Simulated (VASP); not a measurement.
# Ta (Im-3m) in VASP: notebook

The runs below take Ta through single point, relaxation of cell and atoms, with PBEsol+D4.

Everything below comes from runs of VASP 6.6.1. Logs are shortened: lines on timing, memory, paths and dates and some standing lists are left out, and cuts for length are marked.

## Step 1: The cell of the first run

The structure is cubic, space group Im-3m (No. 229). Conventional cell: a = 3.272 Å, b = 3.272 Å, c = 3.272 Å, α = 90.00°, β = 90.00°, γ = 90.00°. Ta (site symmetry m-3m) has 14 Ta at 2.83 to 3.27 Å within 3.7 Å.

## Step 2: Single point, PBEsol+D4

INCAR

```
PREC = Accurate
ENCUT = 500
EDIFF = 1E-6
ISMEAR = 0
SIGMA = 0.1
LREAL = F
LASPH = T
NELM = 120
ALGO = Normal
ISIF = 2
LWAVE = F
LCHARG = T
GGA = PS
IVDW = 13
LELF = T
LVHAR = T
NBANDS = 12
GGA_COMPAT = F
```

KPOINTS

```
regular mesh
0
Gamma
  18 18 18
```

POSCAR

```
Ta
1.0
   -1.6358967562      1.6358967562      1.6358967562
    1.6358967562     -1.6358967562      1.6358967562
    1.6358967562      1.6358967562     -1.6358967562
Ta
1
Direct
    0.0000000000      0.0000000000      0.0000000000
```

Potentials or basis: VASP PAW PBE potentials, release 64 (Ta_pv).

Command:

```bash
cat potpaw_PBE.64/Ta_pv/POTCAR > POTCAR
mpirun -np 1 vasp_std > vasp.out
```

OUTCAR:

```text
PREC = Accurate
   ENCUT = 500
   EDIFF = 1E-6
   ISMEAR = 0
   LREAL = F
   LASPH = T
   NELM = 120
   ISIF = 2
   GGA = PS
   IVDW = 13

 ion  position               nearest neighbor table
   1  0.000  0.000  0.000-

  LATTYP: Found a body centered cubic cell.
 ALAT       =     3.2717935124

  Lattice vectors:

 A1 = (  -1.6358967562,   1.6358967562,   1.6358967562)
 A2 = (   1.6358967562,  -1.6358967562,   1.6358967562)
 A3 = (   1.6358967562,   1.6358967562,  -1.6358967562)

Analysis of symmetry for initial positions (statically):
=====================================================================
 Subroutine PRICEL returns:
 Original cell was already a primitive cell.

 Routine SETGRP: Setting up the symmetry group for a
 body centered cubic supercell.

 Subroutine GETGRP returns: Found 48 space group operations
 (whereof 48 operations were pure point group operations)
 out of a pool of 48 trial point group operations.

The static configuration has the point symmetry O_h .

Analysis of symmetry for dynamics (positions and initial velocities):
=====================================================================
 Subroutine PRICEL returns:
 Original cell was already a primitive cell.

 Routine SETGRP: Setting up the symmetry group for a
 body centered cubic supercell.

 Subroutine GETGRP returns: Found 48 space group operations
 (whereof 48 operations were pure point group operations)
 out of a pool of 48 trial point group operations.

The dynamic configuration has the point symmetry O_h .

 Subroutine INISYM returns: Found 48 space group operations
 (whereof 48 operations are pure point group operations),
 and found     1 'primitive' translations

----------------------------------------------------------------------------------------

                                     Primitive cell

  volume of cell :      17.5117

  direct lattice vectors                    reciprocal lattice vectors
    -1.635896756  1.635896756  1.635896756     0.000000000  0.305642760  0.305642760
     1.635896756 -1.635896756  1.635896756     0.305642760  0.000000000  0.305642760
     1.635896756  1.635896756 -1.635896756     0.305642760  0.305642760  0.000000000

  length of vectors
     2.833456298  2.833456298  2.833456298     0.432244137  0.432244137  0.432244137

  position of ions in fractional coordinates (direct lattice)
     0.000000000  0.000000000  0.000000000

  ion indices of the primitive-cell ions
   primitive index   ion index
                 1           1

----------------------------------------------------------------------------------------

 KPOINTS: regular mesh

Automatic generation of k-mesh.
 Grid dimensions read from file:
 generate k-points for:   18   18   18

 Generating k-lattice:

  Cartesian coordinates                     Fractional coordinates (reciprocal lattice)
     0.000000000  0.016980153  0.016980153     0.055555556  0.000000000  0.000000000
     0.016980153  0.000000000  0.016980153     0.000000000  0.055555556  0.000000000
     0.016980153  0.016980153  0.000000000     0.000000000  0.000000000  0.055555556

  Length of vectors
     0.024013563  0.024013563  0.024013563

  Shift w.r.t. Gamma in fractional coordinates (k-lattice)
     0.000000000  0.000000000  0.000000000

 Subroutine IBZKPT returns following result:
 ===========================================

 Found    195 irreducible k-points:

 Following reciprocal coordinates:
            Coordinates               Weight
  0.000000  0.000000  0.000000      1.000000
  0.055556  0.000000  0.000000     12.000000
  0.111111  0.000000  0.000000     12.000000
  0.166667  0.000000  0.000000     12.000000
  0.222222  0.000000  0.000000     12.000000
  0.277778  0.000000  0.000000     12.000000
[... 16 lines left out ...]
  0.333333  0.111111 -0.000000     48.000000
  0.388889  0.111111  0.000000     48.000000
 [... further k-points ...]
   k-points           NKPTS =    195   k-points in BZ     NKDIM =    195   number of bands    NBANDS=     12
   number of dos      NEDOS =    301   number of ions     NIONS =      1
   total plane-waves  NPLWV =  13824
   dimension x,y,z NGX =    24 NGY =   24 NGZ =   24
   dimension x,y,z NGXF=    48 NGYF=   48 NGZF=   48
   ions per type =               1
   NGX,Y,Z   is equivalent  to a cutoff of  14.08, 14.08, 14.08 a.u.
   NGXF,Y,Z  is equivalent  to a cutoff of  28.16, 28.16, 28.16 a.u.
 SYSTEM =  unknown system
   PREC   = accura    normal or accurate (medium, high low for compatibility)
   ISTART =      0    job   : 0-new  1-cont  2-samecut
   ICHARG =      2    charge: 1-file 2-atom 10-const
   ISPIN  =      1    spin polarized calculation?
   LNONCOLLINEAR =      F non collinear calculations
   LSORBIT =      F    spin-orbit coupling
   LASPH  =      T    aspherical Exc in radial PAW
   ENCUT  =  500.0 eV  36.75 Ry    6.06 a.u.   5.17  5.17  5.17*2*pi/ulx,y,z
   NELM   =    120;   NELMIN=  2; NELMDL= -5     # of ELM steps
   EDIFF  = 0.1E-05   stopping-criterion for ELM
   LREAL  =      F    real-space projection
   EDIFFG = 0.1E-04   stopping-criterion for IOM
   NSW    =      0    number of steps for IOM
   IBRION =     -1    ionic relax: 0-MD 1-quasi-New 2-CG
   NFREE  =      0    steps in history (QN), initial steepest desc. (CG)
   ISIF   =      2    stress and relaxation
   ISYM   =      2    0-nonsym 1-usesym 2-fastsym
   POTIM  = 0.5000    time-step for ionic-motion
   TEBEG  =    0.0;   TEEND  =   0.0 temperature during run
   PSTRESS=    0.0 pullay stress
   NELECT =      11.0000    total number of electrons
   NUPDOWN=      -1.0000    fix difference up-down
   EMIN   =  10.00;   EMAX   =-10.00  energy-range for DOS
   EFERMI =   0.00;   METHOD = LEGACY
   ISMEAR =     0;   SIGMA  =   0.10  broadening in eV -4-tet -1-fermi 0-gaus
   EFERMI_NEDOS =   21; number of points for ismear=-14 and -15
   IALGO  =     38    algorithm
   IMIX   =      4    mixing-type and parameters
     AMIX     =   0.40;   BMIX     =  1.00
     AMIX_MAG =   1.60;   BMIX_MAG =  1.00
  volume/ion in A,a.u.               =      17.51       118.17
  Fermi-wavevector in a.u.,A,eV,Ry     =   1.402049  2.649488 26.745533  1.965741
  Thomas-Fermi vector in A             =   2.524849
   LORBIT       =      0    0 simple, 1 ext, 2 COOP (PROOUT), +10 PAW based schemes
   GGA     = PS    functional components
   LHFCALC =     F    Hartree Fock is set to
   AEXX    =    0.0000 exact exchange contribution
   IVDW    =    13    specifies the selected vdW correction
   LEPSILON=     F    determine dielectric tensor
   LRPA    =     F    only Hartree local field effects (RPA)
 non-spin polarized calculation
 Gauss-broadening in eV      SIGMA  =   0.10
  energy-cutoff  :      500.00
  volume of cell :       17.51
 maximum number of plane-waves:       466
 NGX is ok and might be reduce to    24

 number of electron      11.0000001 magnetization

 Free energy of the ion-electron system (eV)
  ---------------------------------------------------
  ext. energy  EPLUGINS =         0.00000000
  ---------------------------------------------------
  free energy    TOTEN  =       -12.55434266 eV

  energy without entropy =      -12.54848162  energy(sigma->0) =      -12.55141214

 E-fermi :   5.5575     XC(G=0): -12.8728

 val. band max:        5.5547008163   @ k =  -0.2778   0.3889   0.1111
 cond. band min:       5.5602966830   @ k =   0.1111   0.1111   0.0000
 fundamental gap:      0.0055958668
 Fermi energy:         5.5575365280

 k-point     1 :       0.0000    0.0000    0.0000
  band No.  band energies     occupation
      1     -27.3600      2.00000
      2     -27.3600      2.00000
      3     -27.3600      2.00000
      4      -2.4875      2.00000
      5       6.2702      0.00000
      6       6.2702      0.00000
      7       6.2702      0.00000
      8       9.6414      0.00000
      9       9.6414      0.00000
     10      20.7231      0.00000
     11      20.7231      0.00000
     12      20.7231      0.00000

 k-point     2 :       0.0556    0.0000    0.0000
  band No.  band energies     occupation
      1     -27.4029      2.00000
      2     -27.3731      2.00000
      3     -27.3603      2.00000
      4      -2.3436      2.00000
      5       6.1759      0.00000
      6       6.2441      0.00000
      7       6.4110      0.00000
      8       9.4843      0.00000
      9       9.6411      0.00000
     10      20.3132      0.00000
     11      20.8553      0.00000
     12      20.9739      0.00000

 k-point     3 :       0.1111    0.0000    0.0000
  band No.  band energies     occupation
      1     -27.5248      2.00000
      2     -27.4104      2.00000
      3     -27.3611      2.00000
      4      -1.9277      2.00000
      5       5.9163      0.00000
      6       6.1331      0.00000
      7       6.8291      0.00000
      8       9.1577      0.00000
      9       9.6487      0.00000
     10      20.3124      0.00000
     11      21.1905      0.00000
     12      21.7010      0.00000
[... 286 lines left out ...]
 k-point    23 :       0.3333    0.1111   -0.0000
  band No.  band energies     occupation
      1     -28.4871      2.00000
      2     -27.7688      2.00000
      3     -27.4244      2.00000
      4       1.4001      2.00000
      5       4.1805      2.00000
      6       5.6784      0.08730
      7       9.3302      0.00000
      8      10.5521      0.00000
      9      12.6880      0.00000
     10      18.3608      0.00000
     11      19.5871      0.00000
     12      20.3449      0.00000

 k-point    24 :       0.3889    0.1111    0.0000
  band No.  band energies     occupation
      1     -28.5747      2.00000
      2     -27.8122      2.00000
      3     -27.4261      2.00000
      4       1.4474      2.00000
      5       4.0423      2.00000
      6       6.3020      0.00000
      7       9.4013      0.00000
      8      10.7524      0.00000
      9      13.7350      0.00000
     10      17.4397      0.00000
     11      18.7714      0.00000
     12      20.3323      0.00000

 [... further k-points ...]

------------------------ aborting loop because EDIFF is reached ----------------------------------------

  DFT-D4 for vdW energy calculation

  Edisp (eV):   -0.19096

  FORCE on cell =-STRESS in cart. coord.  units (eV):
  Direction    XX          YY          ZZ          XY          YZ          ZX
  --------------------------------------------------------------------------------------
  -------------------------------------------------------------------------------------
  Total       0.02310     0.02310     0.02310     0.00000    -0.00000    -0.00000
  in kB       2.11370     2.11370     2.11370     0.00000    -0.00000    -0.00000
  external pressure =        2.11 kB  Pullay stress =        0.00 kB

 VOLUME and BASIS-vectors are now :
 -----------------------------------------------------------------------------
  energy-cutoff  :      500.00
  volume of cell :       17.51
      direct lattice vectors                 reciprocal lattice vectors
    -1.635896756  1.635896756  1.635896756     0.000000000  0.305642760  0.305642760
     1.635896756 -1.635896756  1.635896756     0.305642760  0.000000000  0.305642760
     1.635896756  1.635896756 -1.635896756     0.305642760  0.305642760  0.000000000

 POSITION                                       TOTAL-FORCE (eV/Angst)
 -----------------------------------------------------------------------------------
      0.00000      0.00000      0.00000         0.000000      0.000000     -0.000000
 -----------------------------------------------------------------------------------
    total drift:                               -0.000000      0.000000     -0.000000

  FREE ENERGIE OF THE ION-ELECTRON SYSTEM (eV)
  ---------------------------------------------------
  free  energy   TOTEN  =       -12.7453047854 eV

  energy  without entropy=      -12.7394437518  energy(sigma->0) =      -12.74237427
```

Run time: 28 s. Hardware: 1 thread of Intel Xeon 8481C, shared host; peak memory 0.17 GiB.

What came out:

* Free energy: -12.7453 eV
* Pressure: 0.2 GPa
* Band gap on the k mesh: zero (an odd number of electrons rules out a gap without spin polarisation)
* Dispersion energy per atom: -0.191 eV

Caveat: the PAW data sets were made with another functional, which shifts forces and pressure a little; spin-orbit coupling is left out, which moves the levels of the heavy elements.

## Step 3: Relaxation of cell and atoms, PBEsol+D4

This run uses another cell than the first one, of 17.64 Å³/atom.

INCAR

```
ALGO = Normal
EDIFF = 1E-7
EDIFFG = -0.002
ENCUT = 500
GGA = PS
GGA_COMPAT = F
IBRION = 2
ISIF = 3
ISMEAR = 0
IVDW = 13
LASPH = T
LCHARG = F
LREAL = F
LWAVE = F
NELM = 120
NELMIN = 4
NSW = 100
PREC = Accurate
SIGMA = 0.1
```

KPOINTS

```
k-points
0
Gamma
  18 18 18
```

POSCAR

```
Ta
1.0
   -1.6400000000      1.6400000000      1.6400000000
    1.6400000000     -1.6400000000      1.6400000000
    1.6400000000      1.6400000000     -1.6400000000
Ta
1
Direct
    0.0000000000      0.0000000000      0.0000000000
```

Potentials or basis: VASP PAW PBE potentials, release 64 (Ta_pv).

Command:

```bash
cat potpaw_PBE.64/Ta_pv/POTCAR > POTCAR
mpirun -np 1 vasp_std > vasp.out
```

OUTCAR:

```text
EDIFF = 1E-7
   EDIFFG = -0.002
   ENCUT = 500
   GGA = PS
   IBRION = 2
   ISIF = 3
   ISMEAR = 0
   IVDW = 13
   LASPH = T
   LREAL = F
   NELM = 120
   NELMIN = 4
   NSW = 100
   PREC = Accurate

 ion  position               nearest neighbor table
   1  0.000  0.000  0.000-

  LATTYP: Found a body centered cubic cell.
 ALAT       =     3.2800000000

  Lattice vectors:

 A1 = (  -1.6400000000,   1.6400000000,   1.6400000000)
 A2 = (   1.6400000000,  -1.6400000000,   1.6400000000)
 A3 = (   1.6400000000,   1.6400000000,  -1.6400000000)

Analysis of symmetry for initial positions (statically):
=====================================================================
 Subroutine PRICEL returns:
 Original cell was already a primitive cell.

 Routine SETGRP: Setting up the symmetry group for a
 body centered cubic supercell.

 Subroutine GETGRP returns: Found 48 space group operations
 (whereof 48 operations were pure point group operations)
 out of a pool of 48 trial point group operations.

The static configuration has the point symmetry O_h .

Analysis of symmetry for dynamics (positions and initial velocities):
=====================================================================
 Subroutine PRICEL returns:
 Original cell was already a primitive cell.

 Routine SETGRP: Setting up the symmetry group for a
 body centered cubic supercell.

 Subroutine GETGRP returns: Found 48 space group operations
 (whereof 48 operations were pure point group operations)
 out of a pool of 48 trial point group operations.

The dynamic configuration has the point symmetry O_h .

 Subroutine INISYM returns: Found 48 space group operations
 (whereof 48 operations are pure point group operations),
 and found     1 'primitive' translations

----------------------------------------------------------------------------------------

                                     Primitive cell

  volume of cell :      17.6438

  direct lattice vectors                    reciprocal lattice vectors
    -1.640000000  1.640000000  1.640000000     0.000000000  0.304878049  0.304878049
     1.640000000 -1.640000000  1.640000000     0.304878049  0.000000000  0.304878049
[... 97 lines left out ...]
   EFERMI =   0.00;   METHOD = LEGACY
   ISMEAR =     0;   SIGMA  =   0.10  broadening in eV -4-tet -1-fermi 0-gaus
   EFERMI_NEDOS =   21; number of points for ismear=-14 and -15
   IALGO  =     38    algorithm
   IMIX   =      4    mixing-type and parameters
     AMIX     =   0.40;   BMIX     =  1.00
     AMIX_MAG =   1.60;   BMIX_MAG =  1.00
  volume/ion in A,a.u.               =      17.64       119.07
  Fermi-wavevector in a.u.,A,eV,Ry     =   1.398541  2.642859 26.611867  1.955917
  Thomas-Fermi vector in A             =   2.521689
   LORBIT       =      0    0 simple, 1 ext, 2 COOP (PROOUT), +10 PAW based schemes
   GGA     = PS    functional components
   LHFCALC =     F    Hartree Fock is set to
   AEXX    =    0.0000 exact exchange contribution
   IVDW    =    13    specifies the selected vdW correction
   LEPSILON=     F    determine dielectric tensor
   LRPA    =     F    only Hartree local field effects (RPA)
 conjugate gradient relaxation of ions
 non-spin polarized calculation
 Gauss-broadening in eV      SIGMA  =   0.10
  energy-cutoff  :      500.00
  volume of cell :       17.64
 maximum number of plane-waves:       468
 NGX is ok and might be reduce to    24

--------------------------------------- Ionic step        1  -------------------------------------------

 number of electron      11.0000002 magnetization

 Free energy of the ion-electron system (eV)
  ---------------------------------------------------
  ext. energy  EPLUGINS =         0.00000000
  ---------------------------------------------------
  free energy    TOTEN  =       -12.55527412 eV

  energy without entropy =      -12.54933360  energy(sigma->0) =      -12.55230386

------------------------ aborting loop because EDIFF is reached ----------------------------------------

  DFT-D4 for vdW energy calculation

  Edisp (eV):   -0.18960
[... 69 lines left out ...]
--------------------------------------- Ionic step        3  -------------------------------------------

 number of electron      11.0000002 magnetization

 Free energy of the ion-electron system (eV)
  ---------------------------------------------------
  ext. energy  EPLUGINS =         0.00000000
  ---------------------------------------------------
  free energy    TOTEN  =       -12.55459047 eV

  energy without entropy =      -12.54871814  energy(sigma->0) =      -12.55165431

 E-fermi :   5.5494     XC(G=0): -12.8676

 val. band max:        5.5468784260   @ k =  -0.2778   0.3889   0.1111
 cond. band min:       5.5531321424   @ k =   0.1111   0.1111   0.0000
 fundamental gap:      0.0062537163
 Fermi energy:         5.5494498962

 k-point     1 :       0.0000    0.0000    0.0000
  band No.  band energies     occupation
      1     -27.3723      2.00000
      2     -27.3723      2.00000
      3     -27.3723      2.00000
      4      -2.4919      2.00000
      5       6.2621      0.00000
      6       6.2621      0.00000
      7       6.2621      0.00000
      8       9.6296      0.00000
      9       9.6296      0.00000
[... 265 lines left out ...]
 k-point    24 :       0.3889    0.1111   -0.0000
  band No.  band energies     occupation
      1     -28.5831      2.00000
      2     -27.8231      2.00000
      3     -27.4381      2.00000
      4       1.4431      2.00000
      5       4.0369      2.00000
      6       6.2907      0.00000
      7       9.3892      0.00000
      8      10.7383      0.00000
      9      13.7168      0.00000

 [... further k-points ...]

------------------------ aborting loop because EDIFF is reached ----------------------------------------

  DFT-D4 for vdW energy calculation

  Edisp (eV):   -0.19078
[... 24 lines left out ...]
  FREE ENERGIE OF THE ION-ELECTRON SYSTEM (eV)
  ---------------------------------------------------
  free  energy   TOTEN  =       -12.7453723333 eV

  energy  without entropy=      -12.7395000066  energy(sigma->0) =      -12.74243617

 reached required accuracy - stopping structural energy minimisation
```

It took 39 s on 1 thread of Intel Xeon (Emerald Rapids), shared host; peak memory 0.17 GiB.

What came out:

```yaml
Free_energy: -12.7454 eV
Relaxed_volume: 17.53 Å³/atom
Relaxed_cell: a = 2.834 Å, b = 2.834 Å, c = 2.834 Å, α = 109.47°, β = 109.47°, γ = 109.47°
Space_group_after_relaxing_to_0.1_Å: Im-3m (No. 229)
Energy_gained_by_relaxing: 0.5 meV/atom
Ionic_steps: 3
Pressure_after_relaxing: 0.0 GPa
Band_gap_on_the_k_mesh: zero (an odd number of electrons rules out a gap without spin polarisation)
Dispersion_energy_per_atom: -0.191 eV
```

The path:
| step | energy change (eV) | largest force (eV/Å) | pressure (GPa) | volume (Å³) |
| --- | --- | --- | --- | --- |
| 1 | 0.0000 | 0.0000 | -1.36 | 17.64 |
| 2 | 0.0022 | 0.0000 | 3.33 | 17.26 |
| 3 | -0.0005 | 0.0000 | 0.00 | 17.53 |

Final structure:
```
Ta
1.0
    -1.63644    1.63644    1.63644
     1.63644   -1.63644    1.63644
     1.63644    1.63644   -1.63644
Ta
1
Direct
  0.00000 0.00000 0.00000
```

Levels at points of the mesh, in eV from the Fermi level:
```
           k point  band 3  band 4  band 5  band 6  band 7  band 8
(0.00, 0.00, 0.00)  -32.92   -8.04    0.71    0.71    0.71    4.08
(0.50, 0.00, 0.00)  -32.93   -4.52   -1.64    1.73    3.98    5.04
(0.50, 0.50, 0.50)  -33.82   -3.98   -3.98    7.06    7.06    7.06
```

Caveat: the PAW data sets were made with another functional, which shifts forces and pressure a little; spin-orbit coupling is left out, which moves the levels of the heavy elements.
